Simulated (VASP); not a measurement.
Input of a VASP 6.6.1 run:

File POSCAR:

```
TeWO
1.0
    3.1729585529      0.0000000000      0.0000000000
   -1.5864792765      2.7478627119      0.0000000000
    0.0000000000      0.0000000000     30.6454919224
W O Te
1 1 1
Direct
    0.3333333333      0.6666666667      0.3033886554
    0.6666666667      0.3333333333      0.3381098382
    0.6666666667      0.3333333333      0.2395446324
```

INCAR.step1

```
PREC = Accurate
ENCUT = 520
ISMEAR = 0
SIGMA = 0.01
LREAL = F
LASPH = T
NELM = 100
LDIPOL = T
IDIPOL = 3
DIPOL = 0.5 0.5 0.294
NBANDS = 20
GGA = PE
ALGO = Normal
EDIFF = 1E-4
LWAVE = T
LCHARG = F
```

The input INCAR.step2:

```
PREC = Accurate
ENCUT = 520
EDIFF = 1E-7
ISMEAR = 0
SIGMA = 0.01
LREAL = F
LASPH = T
NELM = 100
ALGO = Normal
ISIF = 2
LWAVE = F
LCHARG = F
LDIPOL = T
IDIPOL = 3
DIPOL = 0.5 0.5 0.294
METAGGA = R2SCAN
LMIXTAU = T
NBANDS = 20
ISTART = 1
```

File KPOINTS:

```
Automatic mesh
0
Gamma
  12 12 1
```

Potentials or basis: VASP PAW PBE potentials, release 64 (W_sv, O, Te).

Launch:

```sh
$ cat potpaw_PBE.64/W_sv/POTCAR potpaw_PBE.64/O/POTCAR potpaw_PBE.64/Te/POTCAR > POTCAR
$ cp INCAR.step1 INCAR
$ mpirun -np 1 vasp_std > vasp.out
$ cp INCAR.step2 INCAR
$ mpirun -np 1 vasp_std > vasp.out
```

Problem. Predict the band gap on the k mesh.

Solution. 0.86 eV, indirect (least direct gap 1.86 eV).

Problem. Estimate the largest force.

Solution. 0.129 eV/Å.

Forces on the atoms (eV/Å):
```
W    0.000  0.000 -0.097
O    0.000  0.000  0.129
Te   0.000  0.000 -0.031
```

Caveat: the PAW data sets were made with another functional, which shifts forces and pressure a little; spin-orbit coupling is left out, which moves the levels of the heavy elements.

The r2SCAN single point behind this (3 atoms in its input) needed 8.3 min (wall time) on one MPI rank of AMD EPYC 9R45 (Zen 5). The host was shared, so the time is rough.
